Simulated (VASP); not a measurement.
Write the native input for VASP 6.6.1 that does the following.

```
Task                   : single point
Functional             : PBE
Potentials or basis    : VASP PAW PBE potentials, release 64 (Al, As, In_d, P)
Cutoff                 : 400 eV
k mesh                 : 6 × 4 × 4
Occupations            : gaussian, width 0.03 eV
Spin                   : no spin polarisation
Dipole correction      : no
Further INCAR settings : ALGO = Normal; EDIFF = 1e-06; NBANDS = 36
```

The structure of AlInAsP lies in POSCAR:

```
AlInAsP
1.0
    4.2141259796      0.0000000000      0.0000000000
    0.0000000000      5.9596741394      0.0000000000
    0.0000000000      0.0000000000      8.1845420571
Al As In P
2 2 2 2
Direct
    0.0000000000      0.0000000000      0.0000000000
    0.5000000000      0.5000000000      0.2427513791
    0.5000000000      0.2500000000      0.0000000000
    0.0000000000      0.7500000000      0.2427513791
    0.0000000000      0.0000000000      0.4926554037
    0.5000000000      0.5000000000      0.7500959753
    0.5000000000      0.2500000000      0.4926554037
    0.0000000000      0.7500000000      0.7500959753
```

The input as run:

INCAR

```
PREC = Accurate
ENCUT = 400
EDIFF = 1E-6
ISMEAR = 0
SIGMA = 0.03
LREAL = F
LASPH = T
NELM = 120
ALGO = Normal
ISIF = 2
LWAVE = F
LCHARG = F
GGA = PE
NBANDS = 36
GGA_COMPAT = F
```

KPOINTS

```
Automatic mesh
0
Gamma
  6 4 4
```

Potentials or basis: VASP PAW PBE potentials, release 64 (Al, As, In_d, P).

Run with:

```console
$ cat potpaw_PBE.64/Al/POTCAR potpaw_PBE.64/As/POTCAR potpaw_PBE.64/In_d/POTCAR potpaw_PBE.64/P/POTCAR > POTCAR
$ mpirun -np 1 vasp_std > vasp.out
```

It gave:

```json
{
  "Pressure": "-1.4 GPa",
  "Largest force": "1.380 eV/Å",
  "Band gap on the k mesh": "0.77 eV"
}
```

Caveat: semilocal functionals underestimate gaps, and a narrow one can read as zero; spin-orbit coupling is left out, which moves the levels of the heavy elements; forces of over 1 eV/Å act on the atoms, so gaps and moduli don't describe the material at rest.

Wall time 7.7 min on 1 thread of Intel Xeon 8259CL, with other jobs on the host, peak memory 0.34 GiB.
